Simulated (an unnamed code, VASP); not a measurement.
## B: VASP beside the unnamed code

File INCAR:

```
  ALGO = Normal
  EDIFF = 1E-6
  EDIFFG = -0.01
  ENCUT = 600
  GGA = PS
  IBRION = 2
  ISIF = 3
  ISMEAR = 0
  LASPH = True
  LCHARG = False
  LREAL = False
  LWAVE = False
  NELM = 80
  NSW = 100
  PREC = Accurate
  SIGMA = 0.1
```

File KPOINTS:

```
k-points
0
Gamma
  18 18 14
```

The input POSCAR:

```
B
1.0
    1.4650628462     -2.6534055145      0.0000000000
    1.4650628462      2.6534055145      0.0000000000
    0.0000000000      0.0000000000      3.2490522082
B
4
Direct
    0.6565609259      0.3434390741      0.5898975413
    0.1565609259      0.8434390741      0.9101024587
    0.3434390741      0.6565609259      0.4101024587
    0.8434390741      0.1565609259      0.0898975413
```

Input for the unnamed code:

```yaml
crystal:
  lattice:
    - [1.4650628462, -2.6534055145, 0.0]
    - [1.4650628462, 2.6534055145, 0.0]
    - [0.0, 0.0, 3.2490522082]
  atoms:
    - { symbol: B, position: [0.6565609259, 0.3434390741, 0.5898975413] }
    - { symbol: B, position: [0.1565609259, 0.8434390741, 0.9101024587] }
    - { symbol: B, position: [0.3434390741, 0.6565609259, 0.4101024587] }
    - { symbol: B, position: [0.8434390741, 0.1565609259, 0.0898975413] }
basis:
  ecutwfc: 420
kpoints:
  mp_grid: { grid: [18, 18, 14] }
hamiltonian:
  xc: pbesol
scf:
  occupations: { method: gaussian, width: 0.1 }
output:
  forces: true
  stress: true
  eigenvalues: true
relax:
  adjacent_minimum: "off"
  f_tol: 0.01
  max_steps: 80
  cell: { stress_tol: 0.05 }
```

Alike in both runs: task relaxation of cell and atoms; functional PBEsol; k mesh 18 × 18 × 14; occupations gaussian, width 0.1 eV; no spin polarisation.

```csv
,VASP,unnamed code
version,VASP 6.6.1,unnamed code
potentials or method,"VASP PAW PBE potentials, release 64 (B)","scalar-relativistic, plane waves, PAW"
plane-wave cutoff (eV),600,420
valence electrons in the cell,12,12
```

The unnamed code gave:

| Property | Result |
| --- | --- |
| gap on the k mesh at the Fermi level, each at its own relaxed structure (eV) | none |
| relaxed volume (Å³/atom) | 6.30 |
| relaxed length of the cell vector where the two differ most in proportion (Å) | 3.030 |

Task: What did VASP give for the same quantities?

Result: gap on the k mesh at the Fermi level, each at its own relaxed structure (eV): none; relaxed volume (Å³/atom): 6.31; relaxed length of the cell vector where the two differ most in proportion (Å): 3.031.

VASP's potentials were made for PBE, not for PBEsol. A gap of «none» marks a metal or a gap that the smearing closes.
